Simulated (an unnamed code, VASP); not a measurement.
TiAl3: VASP beside the unnamed code

Contents of POSCAR:

```
TiAl3
1.0
    3.8240007107      0.0000000000      0.0000000000
    0.0000000000      3.8240007107      0.0000000000
    0.0000000000      0.0000000000      8.4781917746
Ti Al
2 6
Direct
    0.0000000000      0.0000000000      0.0000000000
    0.5000000000      0.5000000000      0.5000000000
    0.5000000000      0.5000000000      0.0000000000
    0.0000000000      0.5000000000      0.2500000000
    0.5000000000      0.0000000000      0.2500000000
    0.0000000000      0.0000000000      0.5000000000
    0.5000000000      0.0000000000      0.7500000000
    0.0000000000      0.5000000000      0.7500000000
```

Contents of INCAR.step1:

```
SYSTEM = TiAl3
  PREC = Accurate
  ENCUT = 520
  ISMEAR = 0
  SIGMA = 0.1
  LREAL = .FALSE.
  LASPH = .TRUE.
  NELM = 60
  NBANDS = 31
  GGA = PE
  ALGO = Normal
  EDIFF = 1E-4
  LWAVE = .TRUE.
  LCHARG = .FALSE.
```

INCAR.step2

```
SYSTEM = TiAl3
  PREC = Accurate
  ENCUT = 520
  EDIFF = 1E-6
  ISMEAR = 0
  SIGMA = 0.1
  LREAL = .FALSE.
  LASPH = .TRUE.
  NELM = 60
  ALGO = Normal
  ISIF = 2
  LWAVE = .FALSE.
  LCHARG = .FALSE.
  METAGGA = R2SCAN
  LMIXTAU = .TRUE.
  NBANDS = 31
  ISTART = 1
```

The input KPOINTS:

```
Automatic mesh
0
G
  10 10 4
  0 0 0
```

Input for the unnamed code:

```yaml
crystal:
  lattice:
    - [3.8240007107, 0.0, 0.0]
    - [0.0, 3.8240007107, 0.0]
    - [0.0, 0.0, 8.4781917746]
  atoms:
    - { symbol: Ti, position: [0.0, 0.0, 0.0] }
    - { symbol: Ti, position: [0.5, 0.5, 0.5] }
    - { symbol: Al, position: [0.5, 0.5, 0.0] }
    - { symbol: Al, position: [0.0, 0.5, 0.25] }
    - { symbol: Al, position: [0.5, 0.0, 0.25] }
    - { symbol: Al, position: [0.0, 0.0, 0.5] }
    - { symbol: Al, position: [0.5, 0.0, 0.75] }
    - { symbol: Al, position: [0.0, 0.5, 0.75] }
basis:
  ecutwfc: 500
kpoints:
  mp_grid: { grid: [10, 10, 4] }
hamiltonian:
  xc: r2scan
scf:
  occupations: { method: gaussian, width: 0.1 }
output:
  forces: true
  stress: true
  eigenvalues: true
```

Change from the starting cell: strain along c alone, the other axes held, atoms relaxed: -1.0 %.

Alike in both runs: task single point; functional r2SCAN; k mesh 10 × 10 × 4; occupations gaussian, width 0.1 eV; no spin polarisation.

```csv
,VASP,unnamed code
version,VASP 6.6.1,unnamed code
potentials or method,"VASP PAW PBE potentials, release 64 (Ti_sv, Al)","scalar-relativistic, plane waves, PAW"
plane-wave cutoff (eV),520,500
valence electrons in the cell,42,42
```

The unnamed code gave:

* gap on the k mesh at the Fermi level (eV): none
* pressure (GPa): 1.1
* traceless stress, the component that is largest in VASP (GPa): 1.40

Which values does VASP return?

gap on the k mesh at the Fermi level (eV): none; pressure (GPa): 1.1; traceless stress, the component that is largest in VASP (GPa): 1.42.

VASP's potentials were made for PBE, not for r2SCAN. A gap of «none» marks a metal or a gap that the smearing closes.

Time and hardware:

- unnamed code: 28 s of wall time on 1 thread of an Arm Neoverse V2, started by `dft run input.yaml --threads 1 --pin off --max-ram 2560MiB --backend cpu --events-out ev --progress --plain --runs-dir out`.

Each time is that of a single run on a shared host, so it is rough. A time includes anything else that the run computed. The unnamed code was a development build. These times show the scale of the cost.
